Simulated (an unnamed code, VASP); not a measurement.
# One calculation of Co2W, two programs

File INCAR:

```
SYSTEM = Co2W
PREC     = Accurate       ! precision mode
ENCUT    = 520            ! plane-wave cutoff, eV
EDIFF    = 1E-7           ! SCF threshold, eV
ISMEAR   = 0              ! smearing method
SIGMA    = 0.1            ! smearing width, eV
LREAL    = .FALSE.        ! projectors in reciprocal space
LASPH    = .TRUE.         ! aspherical terms in the spheres
NELM     = 150            ! most SCF steps
ALGO     = Normal         ! electronic algorithm
ISIF     = 2              ! what is computed and relaxed
LWAVE    = .FALSE.        ! write WAVECAR
LCHARG   = .TRUE.         ! write CHGCAR
ISPIN    = 2              ! spin polarisation
MAGMOM   = 3 3 3 3 0 0    ! initial moments
LORBIT   = 11             ! projections on sites
LMAXMIX  = 4              ! l up to which the mixer works
GGA      = PE             ! functional
LELF     = .TRUE.         ! ELF
LVHAR    = .TRUE.       
NBANDS   = 45             ! bands
```

The input KPOINTS:

```
regular mesh
0
G
  6 6 6
  0 0 0
```

The input POSCAR:

```
Co2W
1.0
    0.0000000000      3.3137952211      3.3137952211
    3.3137952211      0.0000000000      3.3137952211
    3.3137952211      3.3137952211      0.0000000000
Co W
4 2
Direct
    0.6250000000      0.6250000000      0.6250000000
    0.1250000000      0.6250000000      0.6250000000
    0.6250000000      0.6250000000      0.1250000000
    0.6250000000      0.1250000000      0.6250000000
    0.0000000000      0.0000000000      0.0000000000
    0.2500000000      0.2500000000      0.2500000000
```

Input for the unnamed code:

```yaml
crystal:
  lattice:
    - [0.0, 3.3137952211, 3.3137952211]
    - [3.3137952211, 0.0, 3.3137952211]
    - [3.3137952211, 3.3137952211, 0.0]
  atoms:
    - { symbol: Co, position: [0.625, 0.625, 0.625], spin: 3.0 }
    - { symbol: Co, position: [0.125, 0.625, 0.625], spin: 3.0 }
    - { symbol: Co, position: [0.625, 0.625, 0.125], spin: 3.0 }
    - { symbol: Co, position: [0.625, 0.125, 0.625], spin: 3.0 }
    - { symbol: W, position: [0.0, 0.0, 0.0] }
    - { symbol: W, position: [0.25, 0.25, 0.25] }
basis:
  ecutwfc: 420
kpoints:
  mp_grid: { grid: [6, 6, 6] }
hamiltonian:
  xc: pbe
scf:
  occupations: { method: gaussian, width: 0.1 }
  lower_state_search: "off"
output:
  forces: true
  stress: true
  eigenvalues: true
  populations: true
magnetization:
  spin_polarized: true
```

Alike in both runs: task single point; functional PBE; k mesh 6 × 6 × 6; occupations gaussian, width 0.1 eV; collinear spin.

|  | VASP | unnamed code |
| --- | --- | --- |
| version | VASP 6.6.1 | unnamed code |
| potentials or method | VASP PAW PBE potentials, release 64 (Co, W_sv) | scalar-relativistic, plane waves, PAW |
| plane-wave cutoff (eV) | 520 | 420 |
| valence electrons in the cell | 64 | 96 |

```csv
,VASP,unnamed code,unnamed code less VASP
gap on the k mesh at the Fermi level (eV),none,none,-
pressure (GPa),-2.7,-2.2,+0.50
net moment per atom (μB),0.19,0.21,+0.015
size of the moment on the site where the two differ most (μB),0.29,0.32,+0.028
```

Site moments also hang on the region over which each program counts them. A gap of «none» marks a metal or a gap that the smearing closes. The functional is the same, so the differences come from potentials, cutoffs and numerics. VASP's potentials hold 64 valence electrons a cell and the unnamed code's 96, so a difference there can come from the potentials and not from the codes.

Spin-orbit coupling is off throughout.

Run times:

|  | unnamed code | VASP |
| --- | --- | --- |
| wall time | 20 s | not given |
| run on | 1 thread | 1 core |
| processor | Intel Xeon Platinum 8259CL (Skylake/Cascade Lake) | Intel Xeon Platinum 8488C (Sapphire Rapids) |
| launch command | `dft run input.yaml --threads 1 --pin off --max-ram 2560MiB --backend cpu --events-out ev --progress --plain --runs-dir out` | `mpirun -np 1 vasp_std > vasp.out` |

Each time is that of a single run on a host shared with other jobs, which can slow it. A run may also have computed things that aren't shown. The unnamed code was a development build.
